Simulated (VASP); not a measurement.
Write the native input for VASP 6.6.1 that does the following.

```
Task                   : single point
Functional             : PBEsol
Potentials or basis    : VASP PAW PBE potentials, release 64 (Ra_sv, Se)
Cutoff                 : 500 eV
k mesh                 : 6 × 6 × 6
Occupations            : gaussian, width 0.05 eV
Spin                   : no spin polarisation
Dipole correction      : no
Further INCAR settings : ALGO = Normal; EDIFF = 1e-06; NBANDS = 15
```

The structure of RaSe lies in POSCAR:

```
RaSe
1.0
    0.0000000000      3.3962240325      3.3962240325
    3.3962240325      0.0000000000      3.3962240325
    3.3962240325      3.3962240325      0.0000000000
Ra Se
1 1
Direct
    0.5000000000      0.5000000000      0.5000000000
    0.0000000000      0.0000000000      0.0000000000
```

The input as run:

INCAR

```
SYSTEM = RaSe
  PREC = Accurate
  ENCUT = 500
  EDIFF = 1E-6
  ISMEAR = 0
  SIGMA = 0.05
  LREAL = .False.
  LASPH = .True.
  NELM = 120
  ALGO = Normal
  ISIF = 2
  LWAVE = .False.
  LCHARG = .True.
  GGA = PS
  LELF = .True.
  LVHAR = .True.
  NBANDS = 15
  GGA_COMPAT = .False.
```

KPOINTS

```
regular mesh
0
Gamma
  6 6 6
  0 0 0
```

Potentials or basis: VASP PAW PBE potentials, release 64 (Ra_sv, Se).

The run is started by

```bash
$ cat potpaw_PBE.64/Ra_sv/POTCAR potpaw_PBE.64/Se/POTCAR > POTCAR
$ mpirun -np 1 vasp_std > vasp.out
```

Results of the run:

The pressure is -0.7 GPa. The band gap on the k mesh is 2.09 eV (least direct gap 2.16 eV).

Caveat: the PAW data sets were made with another functional, which shifts forces and pressure a little; spin-orbit coupling is left out, which moves the levels of the heavy elements.

Wall time 19 s on 1 thread of Intel(R) Xeon(R) Platinum 8259CL CPU @ 2.50GHz (Skylake/Cascade Lake), on a shared host, peak memory 0.21 GiB.
